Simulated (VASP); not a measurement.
# Zn2S (Fm-3m) in VASP: notebook

Zn2S is run at these levels: PBE; tasks: relaxation of cell and atoms, single point.

Everything below comes from runs of VASP 6.6.1. Logs are shortened: lines on timing, memory, paths and dates and some standing lists are left out, and cuts for length are marked.

## (1) The cell of the first run

The structure is cubic, space group Fm-3m (No. 225). Conventional cell: a = 6.181 Å, b = 6.181 Å, c = 6.181 Å, α = 90.00°, β = 90.00°, γ = 90.00°. Within 3.5 Å of Zn (site symmetry -43m) lie 4 S at 2.68 Å and 6 Zn at 3.09 Å. S (site symmetry m-3m) has 8 Zn at 2.68 Å within 3.5 Å.

The cell was generated, and may not be a known phase.

## (2) Relaxation of cell and atoms, PBE

Contents of INCAR:

```
SYSTEM = Zn2S
ALGO = Normal
EDIFF = 1E-7
EDIFFG = -0.08
ENCUT = 500
GGA = PE
GGA_COMPAT = .FALSE.
IBRION = 2
ISIF = 3
ISMEAR = 0
LASPH = .TRUE.
LCHARG = .FALSE.
LREAL = .FALSE.
LWAVE = .FALSE.
NELM = 120
NELMIN = 4
NSW = 36
PREC = Accurate
SIGMA = 0.2
```

Contents of KPOINTS:

```
k-points
0
G
  6 6 6
  0 0 0
```

Contents of POSCAR:

```
Zn2S
1.0
    0.0000000000      3.0907496300      3.0907496300
    3.0907496300      0.0000000000      3.0907496300
    3.0907496300      3.0907496300      0.0000000000
Zn S
2 1
Direct
    0.2500000000      0.2500000000      0.2500000000
    0.7500000000      0.7500000000      0.7500000000
    0.0000000000      0.0000000000      0.0000000000
```

Potentials or basis: VASP PAW PBE potentials, release 64 (Zn, S).

Launch:

```sh
> cat potpaw_PBE.64/Zn/POTCAR potpaw_PBE.64/S/POTCAR > POTCAR
> mpirun -np 1 vasp_std > vasp.out
```

OUTCAR:

```text
SYSTEM = Zn2S
   EDIFF = 1E-7
   EDIFFG = -0.08
   ENCUT = 500
   GGA = PE
   IBRION = 2
   ISIF = 3
   ISMEAR = 0
   LASPH = .TRUE.
   LREAL = .FALSE.
   NELM = 120
   NELMIN = 4
   NSW = 36
   PREC = Accurate

 ion  position               nearest neighbor table
   1  0.250  0.250  0.250-   3 2.68   3 2.68   3 2.68   3 2.68
   2  0.750  0.750  0.750-   3 2.68   3 2.68   3 2.68   3 2.68
   3  0.000  0.000  0.000-   1 2.68   2 2.68   2 2.68   2 2.68   2 2.68   1 2.68   1 2.68   1 2.68

  LATTYP: Found a face centered cubic cell.
 ALAT       =     6.1814992600

  Lattice vectors:

 A1 = (   0.0000000000,   3.0907496300,   3.0907496300)
 A2 = (   3.0907496300,   0.0000000000,   3.0907496300)
 A3 = (   3.0907496300,   3.0907496300,   0.0000000000)

Analysis of symmetry for initial positions (statically):
=====================================================================
 Subroutine PRICEL returns:
 Original cell was already a primitive cell.

 Routine SETGRP: Setting up the symmetry group for a
 face centered cubic supercell.

 Subroutine GETGRP returns: Found 48 space group operations
 (whereof 48 operations were pure point group operations)
 out of a pool of 48 trial point group operations.

The static configuration has the point symmetry O_h .

Analysis of symmetry for dynamics (positions and initial velocities):
=====================================================================
 Subroutine PRICEL returns:
 Original cell was already a primitive cell.

 Routine SETGRP: Setting up the symmetry group for a
 face centered cubic supercell.

 Subroutine GETGRP returns: Found 48 space group operations
 (whereof 48 operations were pure point group operations)
 out of a pool of 48 trial point group operations.

The dynamic configuration has the point symmetry O_h .

 Subroutine INISYM returns: Found 48 space group operations
 (whereof 48 operations are pure point group operations),
 and found     1 'primitive' translations

----------------------------------------------------------------------------------------

                                     Primitive cell

  volume of cell :      59.0502
[... 76 lines left out ...]
   ISPIN  =      1    spin polarized calculation?
   LNONCOLLINEAR =      F non collinear calculations
   LSORBIT =      F    spin-orbit coupling
   LASPH  =      T    aspherical Exc in radial PAW
   ENCUT  =  500.0 eV  36.75 Ry    6.06 a.u.   7.97  7.97  7.97*2*pi/ulx,y,z
   NELM   =    120;   NELMIN=  4; NELMDL= -5     # of ELM steps
   EDIFF  = 0.1E-06   stopping-criterion for ELM
   LREAL  =      F    real-space projection
   EDIFFG = -.8E-01   stopping-criterion for IOM
   NSW    =     36    number of steps for IOM
   IBRION =      2    ionic relax: 0-MD 1-quasi-New 2-CG
   NFREE  =      1    steps in history (QN), initial steepest desc. (CG)
   ISIF   =      3    stress and relaxation
   ISYM   =      2    0-nonsym 1-usesym 2-fastsym
   POTIM  = 0.5000    time-step for ionic-motion
   TEBEG  =    0.0;   TEEND  =   0.0 temperature during run
   PSTRESS=    0.0 pullay stress
   NELECT =      30.0000    total number of electrons
   NUPDOWN=      -1.0000    fix difference up-down
   EMIN   =  10.00;   EMAX   =-10.00  energy-range for DOS
   EFERMI =   0.00;   METHOD = LEGACY
   ISMEAR =     0;   SIGMA  =   0.20  broadening in eV -4-tet -1-fermi 0-gaus
   EFERMI_NEDOS =   21; number of points for ismear=-14 and -15
   IALGO  =     38    algorithm
   IMIX   =      4    mixing-type and parameters
     AMIX     =   0.40;   BMIX     =  1.00
     AMIX_MAG =   1.60;   BMIX_MAG =  1.00
  volume/ion in A,a.u.               =      19.68       132.83
  Fermi-wavevector in a.u.,A,eV,Ry     =   1.306295  2.468541 23.217089  1.706408
  Thomas-Fermi vector in A             =   2.437107
   LORBIT       =      0    0 simple, 1 ext, 2 COOP (PROOUT), +10 PAW based schemes
   GGA     = PE    functional components
   LHFCALC =     F    Hartree Fock is set to
   AEXX    =    0.0000 exact exchange contribution
   IVDW    =     0    specifies the selected vdW correction
   LEPSILON=     F    determine dielectric tensor
   LRPA    =     F    only Hartree local field effects (RPA)
 conjugate gradient relaxation of ions
 non-spin polarized calculation
 Gauss-broadening in eV      SIGMA  =   0.20
  energy-cutoff  :      500.00
  volume of cell :       59.05
 maximum number of plane-waves:      1524
   NGX = 15   NGY = 15   NGZ = 15

 number of electron      29.9999998 magnetization

 Free energy of the ion-electron system (eV)
  ---------------------------------------------------
  ext. energy  EPLUGINS =         0.00000000
  ---------------------------------------------------
  free energy    TOTEN  =        -5.85437813 eV

  energy without entropy =       -5.80725150  energy(sigma->0) =       -5.83081482

 E-fermi :   3.4442     XC(G=0):  -9.9572

 val. band max:        3.4028694095   @ k =  -0.3333   0.3333   0.1667
 cond. band min:       3.4602361101   @ k =   0.5000   0.3333   0.1667
 fundamental gap:      0.0573667006
 Fermi energy:         3.4441643023

 k-point     1 :       0.0000    0.0000    0.0000
  band No.  band energies     occupation
      1     -11.1744      2.00000
      2      -4.5024      2.00000
      3      -4.5024      2.00000
      4      -4.5024      2.00000
      5      -4.3005      2.00000
      6      -4.3005      2.00000
[... 329 lines left out ...]
      6      -4.0827      2.00000
[... 11 lines left out ...]
     18       6.7661      0.00000
     19       9.1998      0.00000

------------------------ aborting loop because EDIFF is reached ----------------------------------------

  FORCE on cell =-STRESS in cart. coord.  units (eV):
  Direction    XX          YY          ZZ          XY          YZ          ZX
  --------------------------------------------------------------------------------------
  -------------------------------------------------------------------------------------
  Total        0.1605165      0.1605165      0.1605165      0.0000000      0.0000000     -0.0000000
  in kB        4.3552062      4.3552062      4.3552062      0.0000000      0.0000000     -0.0000000
  external PRESSURE =       4.3552062 kB  Pullay stress =       0.0000000 kB

 VOLUME and BASIS-vectors are now :
 -----------------------------------------------------------------------------
  energy-cutoff  :      500.00
  volume of cell :       59.05
      direct lattice vectors                 reciprocal lattice vectors
     0.000000000  3.090749630  3.090749630    -0.161773052  0.161773052  0.161773052
     3.090749630  0.000000000  3.090749630     0.161773052 -0.161773052  0.161773052
     3.090749630  3.090749630  0.000000000     0.161773052  0.161773052 -0.161773052

 POSITION                                       TOTAL-FORCE (eV/Angst)
 -----------------------------------------------------------------------------------
      1.54537      1.54537      1.54537        -0.000000      0.000000     -0.000000
      4.63612      4.63612      4.63612         0.000000     -0.000000      0.000000
      0.00000      0.00000      0.00000         0.000000      0.000000     -0.000000
 -----------------------------------------------------------------------------------
    total drift:                               -0.000000     -0.000000      0.000000

  FREE ENERGIE OF THE ION-ELECTRON SYSTEM (eV)
  ---------------------------------------------------
  free  energy   TOTEN  =        -5.8543781280 eV

  energy  without entropy=       -5.8072515033  energy(sigma->0) =       -5.83081482

 reached required accuracy - stopping structural energy minimisation
```

OSZICAR:

```text
N       E                     dE             d eps       ncg     rms          rms(c)
DAV:   1     0.154871594610E+03    0.15487E+03   -0.14780E+04   608   0.197E+03
DAV:   2     0.529531026770E+01   -0.14958E+03   -0.14446E+03   624   0.345E+02
DAV:   3    -0.592773353561E+01   -0.11223E+02   -0.10945E+02   690   0.934E+01
DAV:   4    -0.622691108814E+01   -0.29918E+00   -0.29752E+00   650   0.135E+01
DAV:   5    -0.623136023234E+01   -0.44491E-02   -0.44479E-02   675   0.163E+00    0.131E+01
DAV:   6    -0.585678982255E+01    0.37457E+00   -0.12124E+00   797   0.248E+01    0.758E+00
DAV:   7    -0.585825043797E+01   -0.14606E-02   -0.28819E-01   647   0.575E+00    0.213E+00
DAV:   8    -0.585435372125E+01    0.38967E-02   -0.13100E-02   763   0.128E+00    0.538E-01
DAV:   9    -0.585430715060E+01    0.46571E-04   -0.13393E-03   623   0.266E-01    0.981E-02
DAV:  10    -0.585435028168E+01   -0.43131E-04   -0.10335E-04   762   0.958E-02    0.494E-02
DAV:  11    -0.585437668350E+01   -0.26402E-04   -0.52034E-05   611   0.580E-02    0.102E-02
DAV:  12    -0.585437772267E+01   -0.10392E-05   -0.22407E-06   697   0.110E-02    0.383E-03
DAV:  13    -0.585437812242E+01   -0.39975E-06   -0.11336E-06   611   0.639E-03    0.252E-03
DAV:  14    -0.585437812802E+01   -0.55966E-08   -0.74388E-08   355   0.323E-03
   1 F= -.58543781E+01 E0= -.58308148E+01  d E =-.585438E+01
```

CONTCAR:

```text
Zn2S
   1.00000000000000
     0.0000000000000000    3.0907496299999999    3.0907496299999999
     3.0907496299999999    0.0000000000000000    3.0907496299999999
     3.0907496299999999    3.0907496299999999    0.0000000000000000
  Zn              S
     2     1
Direct
     0.2500000000000000    0.2500000000000000    0.2500000000000000
     0.7500000000000000    0.7500000000000000    0.7500000000000000
     0.0000000000000000    0.0000000000000000    0.0000000000000000

  0.00000000E+00  0.00000000E+00  0.00000000E+00
  0.00000000E+00  0.00000000E+00  0.00000000E+00
  0.00000000E+00  0.00000000E+00  0.00000000E+00
```

Wall time 12 s (1 thread of Intel Xeon 8259CL, shared host); peak memory 0.17 GiB.

What came out:

- Free energy: -5.8544 eV
- Pressure after relaxing: 0.4 GPa
- Band gap on the k mesh: zero (bands 15 and 16 overlap by 0.43 eV)

Final structure:
```yaml
crystal:
  lattice:
    - [0.00000, 3.09075, 3.09075]
    - [3.09075, 0.00000, 3.09075]
    - [3.09075, 3.09075, 0.00000]
  atoms:
    - { symbol: Zn, position: [0.25000, 0.25000, 0.25000] }
    - { symbol: Zn, position: [0.75000, 0.75000, 0.75000] }
    - { symbol: S, position: [0.00000, 0.00000, 0.00000] }
```

Caveat: the relaxation stopped at its first step, so nothing moved; semilocal functionals underestimate gaps, and a narrow one can read as zero.

## (3) Single point, PBE

This run uses another cell than the first one, of 19.50 Å³/atom.

Contents of INCAR:

```
SYSTEM = Zn2S
PREC = Accurate ; ENCUT = 500
EDIFF = 1E-6 ; ISMEAR = 0
SIGMA = 0.2 ; LREAL = .False.
LASPH = .True. ; NELM = 120
ALGO = Normal ; ISIF = 2
LWAVE = .False. ; LCHARG = .False.
GGA = PE ; NBANDS = 22
GGA_COMPAT = .False.
```

Contents of KPOINTS:

```
Automatic mesh
0
Gamma
  6 6 6
  0 0 0
```

Contents of POSCAR:

```
Zn2S
1.0
    0.0000000000      3.0811200616      3.0811200616
    3.0811200616      0.0000000000      3.0811200616
    3.0811200616      3.0811200616      0.0000000000
Zn S
2 1
Direct
    0.2500000000      0.2500000000      0.2500000000
    0.7500000000      0.7500000000      0.7500000000
    0.0000000000      0.0000000000      0.0000000000
```

Potentials or basis: VASP PAW PBE potentials, release 64 (Zn, S).

Launch:

```sh
> cat potpaw_PBE.64/Zn/POTCAR potpaw_PBE.64/S/POTCAR > POTCAR
> mpirun -np 1 vasp_std > vasp.out
```

OUTCAR:

```text
SYSTEM = Zn2S
   PREC = Accurate
   ENCUT = 500
   EDIFF = 1E-6
   ISMEAR = 0
   LREAL = .False.
   LASPH = .True.
   NELM = 120
   ISIF = 2
   GGA = PE

 ion  position               nearest neighbor table
   1  0.250  0.250  0.250-   3 2.67   3 2.67   3 2.67   3 2.67
   2  0.750  0.750  0.750-   3 2.67   3 2.67   3 2.67   3 2.67
   3  0.000  0.000  0.000-   2 2.67   2 2.67   2 2.67   1 2.67   2 2.67   1 2.67   1 2.67   1 2.67

  LATTYP: Found a face centered cubic cell.
 ALAT       =     6.1622401232

  Lattice vectors:

 A1 = (   0.0000000000,   3.0811200616,   3.0811200616)
 A2 = (   3.0811200616,   0.0000000000,   3.0811200616)
 A3 = (   3.0811200616,   3.0811200616,   0.0000000000)

Analysis of symmetry for initial positions (statically):
=====================================================================
 Subroutine PRICEL returns:
 Original cell was already a primitive cell.

 Routine SETGRP: Setting up the symmetry group for a
 face centered cubic supercell.

 Subroutine GETGRP returns: Found 48 space group operations
 (whereof 48 operations were pure point group operations)
 out of a pool of 48 trial point group operations.

The static configuration has the point symmetry O_h .

Analysis of symmetry for dynamics (positions and initial velocities):
=====================================================================
 Subroutine PRICEL returns:
 Original cell was already a primitive cell.

 Routine SETGRP: Setting up the symmetry group for a
 face centered cubic supercell.

 Subroutine GETGRP returns: Found 48 space group operations
 (whereof 48 operations were pure point group operations)
 out of a pool of 48 trial point group operations.

The dynamic configuration has the point symmetry O_h .

 Subroutine INISYM returns: Found 48 space group operations
 (whereof 48 operations are pure point group operations),
 and found     1 'primitive' translations

----------------------------------------------------------------------------------------

[... 104 lines left out ...]
     AMIX     =   0.40;   BMIX     =  1.00
     AMIX_MAG =   1.60;   BMIX_MAG =  1.00
  volume/ion in A,a.u.               =      19.50       131.59
  Fermi-wavevector in a.u.,A,eV,Ry     =   1.310378  2.476256 23.362438  1.717091
  Thomas-Fermi vector in A             =   2.440912
   LORBIT       =      0    0 simple, 1 ext, 2 COOP (PROOUT), +10 PAW based schemes
   GGA     = PE    functional components
   LHFCALC =     F    Hartree Fock is set to
   AEXX    =    0.0000 exact exchange contribution
   IVDW    =     0    specifies the selected vdW correction
   LEPSILON=     F    determine dielectric tensor
   LRPA    =     F    only Hartree local field effects (RPA)
 non-spin polarized calculation
 Gauss-broadening in eV      SIGMA  =   0.20
  energy-cutoff  :      500.00
  volume of cell :       58.50
 maximum number of plane-waves:      1524
   NGX = 15   NGY = 15   NGZ = 15

 number of electron      30.0000010 magnetization

 Free energy of the ion-electron system (eV)
  ---------------------------------------------------
  ext. energy  EPLUGINS =         0.00000000
  ---------------------------------------------------
  free energy    TOTEN  =        -5.85204371 eV

  energy without entropy =       -5.80522428  energy(sigma->0) =       -5.82863399

 E-fermi :   3.5299     XC(G=0): -10.0022

 val. band max:        3.4892584364   @ k =  -0.3333   0.3333   0.1667
 cond. band min:       3.5462468043   @ k =   0.5000   0.3333   0.1667
 fundamental gap:      0.0569883679
 Fermi energy:         3.5299169381

 k-point     1 :       0.0000    0.0000    0.0000
  band No.  band energies     occupation
      1     -11.1583      2.00000
      2      -4.4592      2.00000
      3      -4.4592      2.00000
      4      -4.4592      2.00000
      5      -4.2496      2.00000
      6      -4.2496      2.00000
[... 389 lines left out ...]
     21      11.4722      0.00000
     22      12.8587      0.00000

------------------------ aborting loop because EDIFF is reached ----------------------------------------

  FORCE on cell =-STRESS in cart. coord.  units (eV):
  Direction    XX          YY          ZZ          XY          YZ          ZX
  --------------------------------------------------------------------------------------
  -------------------------------------------------------------------------------------
  Total        0.3135191      0.3135191      0.3135191      0.0000000     -0.0000000      0.0000000
  in kB        8.5865498      8.5865498      8.5865498      0.0000000     -0.0000000      0.0000000
  external PRESSURE =       8.5865498 kB  Pullay stress =       0.0000000 kB

 VOLUME and BASIS-vectors are now :
 -----------------------------------------------------------------------------
  energy-cutoff  :      500.00
  volume of cell :       58.50
      direct lattice vectors                 reciprocal lattice vectors
     0.000000000  3.081120062  3.081120062    -0.162278649  0.162278649  0.162278649
     3.081120062  0.000000000  3.081120062     0.162278649 -0.162278649  0.162278649
     3.081120062  3.081120062  0.000000000     0.162278649  0.162278649 -0.162278649

 POSITION                                       TOTAL-FORCE (eV/Angst)
 -----------------------------------------------------------------------------------
      1.54056      1.54056      1.54056         0.000000      0.000000      0.000000
      4.62168      4.62168      4.62168        -0.000000     -0.000000      0.000000
      0.00000      0.00000      0.00000        -0.000000      0.000000     -0.000000
 -----------------------------------------------------------------------------------
    total drift:                               -0.000000     -0.000000      0.000000

  FREE ENERGIE OF THE ION-ELECTRON SYSTEM (eV)
  ---------------------------------------------------
  free  energy   TOTEN  =        -5.8520437052 eV

  energy  without entropy=       -5.8052242793  energy(sigma->0) =       -5.82863399
```

It took 9.9 s on 1 thread of Intel Xeon 8481C, shared host; peak memory 0.17 GiB.

Results:

```yaml
Free_energy: -5.8520 eV
Pressure: 0.9 GPa
Band_gap_on_the_k_mesh: zero (bands 15 and 16 overlap by 0.46 eV)
```

Caveat: semilocal functionals underestimate gaps, and a narrow one can read as zero.

The gap in the log of VASP goes by the Fermi energy; the results here count the filled bands.